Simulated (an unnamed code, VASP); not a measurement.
## Two plane-wave programs on SbPt

```xyz
4
Lattice="4.1491 0.0000 0.0000 -2.0745 3.5932 0.0000 0.0000 0.0000 5.4958" Properties=species:S:1:pos:R:3 pbc="T T T"
Sb    0.0000    2.3955    1.3740
Sb    2.0745    1.1977    4.1219
Pt    0.0000    0.0000    0.0000
Pt    0.0000    0.0000    2.7479
```

Alike in both runs: functional r2SCAN; k mesh 9 × 9 × 6; occupations fermi-dirac, width 0.1 eV; no spin polarisation.

The unnamed code relaxed the structure, and its values are those at the end. VASP's run is a single point on that final structure, the one shown.

|  | VASP | unnamed code |
| --- | --- | --- |
| version | VASP 6.6.1 | unnamed code |
| potentials or method | VASP PAW PBE potentials, release 64 (Sb, Pt), cutoff 520 eV | PAW plane waves |
| valence electrons in the cell | 30 | 66 |

|  | VASP | unnamed code | unnamed code less VASP |
| --- | --- | --- | --- |
| pressure (GPa) | 2.8 | 2.9 | +0.07 |

VASP's potentials were made for PBE, not for r2SCAN. VASP's potentials hold 30 valence electrons a cell and the unnamed code's 66, so a difference there can come from the potentials and not from the codes. The unnamed code's warnings: stress scf threshold loose.

Spin-orbit coupling is off throughout.

Time and hardware:

|  | unnamed code | VASP |
| --- | --- | --- |
| wall time | 8.3 s | not given |
| run on | 2 threads | 1 core |
| processor | AMD EPYC 9R45 (Zen 5) | Intel Xeon 6975P-C (Granite Rapids) |
| launch command | `dft run input.yaml --threads 2 --pin off --max-ram 5632MiB --backend cpu --events-out ev --progress --plain --runs-dir out` | `mpirun -np 1 vasp_std > vasp.out` |

Each time is that of a single run on a shared host, so it is rough. The unnamed code's time covers its whole relaxation. The unnamed code was a development build. These times show the scale of the cost.
